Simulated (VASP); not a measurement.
Here is a VASP 6.6.1 calculation.

POSCAR

```
Fe
1.0
   -1.3979000176      1.3979000176      1.3979000176
    1.3979000176     -1.3979000176      1.3979000176
    1.3979000176      1.3979000176     -1.3979000176
Fe
1
Direct
    0.0000000000      0.0000000000      0.0000000000
```

Contents of INCAR.step1:

```
SYSTEM = Fe
ALGO = Normal ; EDIFF = 1E-4
ENCUT = 520 ; GGA = PE
ISMEAR = -1 ; LASPH = .True.
LCHARG = .False. ; LREAL = .False.
LWAVE = .True. ; NBANDS = 10
NELM = 80 ; PREC = Accurate
SIGMA = 0.1
```

The input INCAR.step2:

```
SYSTEM = Fe
ALGO = Normal ; EDIFF = 1E-6
ENCUT = 520 ; ISIF = 2
ISMEAR = -1 ; ISTART = 1
LASPH = .True. ; LCHARG = .False.
LMIXTAU = .True. ; LREAL = .False.
LWAVE = .False. ; METAGGA = R2SCAN
NBANDS = 10 ; NELM = 80
PREC = Accurate ; SIGMA = 0.1
```

Contents of KPOINTS:

```
k-points
0
Gamma
  17 17 17
  0 0 0
```

Potentials or basis: VASP PAW PBE potentials, release 64 (Fe).

Command:

```bash
$ cat potpaw_PBE.64/Fe/POTCAR > POTCAR
$ cp INCAR.step1 INCAR
$ mpirun -np 1 vasp_std > vasp.out
$ cp INCAR.step2 INCAR
$ mpirun -np 1 vasp_std > vasp.out
```

Task: Predict the band gap on the k mesh.

Result: Zero (band 4 reaches 7.01 eV, above the bottom of band 5 at 5.08 eV).

Task: Predict the pressure.

Result: -17.2 GPa.

Caveat: the PAW data sets were made with another functional, which shifts forces and pressure a little; the run has no spin polarisation. Spin polarisation is off, so any magnetic state and its effect on volume and gap are missing.

Cost: the r2SCAN single point behind this took 2 min (wall time) on one MPI rank of AMD EPYC 7R13. The host was shared with other jobs, which can slow a run.
